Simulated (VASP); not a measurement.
AlH5, 6 atoms in the cell. It takes space group P6/mmm (No. 191, hexagonal). Conventional cell: a = 3.184 Å, b = 3.184 Å, c = 3.739 Å, α = 90.00°, β = 90.00°, γ = 120.00°. Al (site symmetry 6/mmm) has 18 H at 1.84 to 2.46 Å within 2.5 Å. Within 2.1 Å of H (site symmetry mmm) lie 8 H at 1.59 to 2.08 Å. H (site symmetry -6m2) has 3 Al at 1.84 Å and 9 H at 1.84 to 2.08 Å within 2.4 Å. The cell was generated, and may not be a known phase.

| Property | Result |
| --- | --- |
| Program | VASP 6.6.1 |
| Task | single point |
| Functional | PBE |
| Potentials or basis | VASP PAW PBE potentials, release 64 (Al, H) |
| Cutoff | 500 eV |
| k mesh | 12 × 12 × 10 |
| Occupations | gaussian, width 0.1 eV |
| Spin | no spin polarisation |
| Dipole correction | no |
| Further INCAR settings | ALGO = Normal; EDIFF = 1e-06; NBANDS = 13 |

Potentials or basis: VASP PAW PBE potentials, release 64 (Al, H).

Command:

```sh
$ cat potpaw_PBE.64/Al/POTCAR potpaw_PBE.64/H/POTCAR > POTCAR
$ mpirun -np 1 vasp_std > vasp.out
```

Hardware: 1 thread of Intel Xeon 8481C (shared host).

**Question.** How long does it take, and how much memory?

**Answer.** Wall time 32 s on 1 thread of Intel Xeon 8481C, on a shared host, peak memory 0.16 GiB. Counts: scf iterations 13, k points 114.
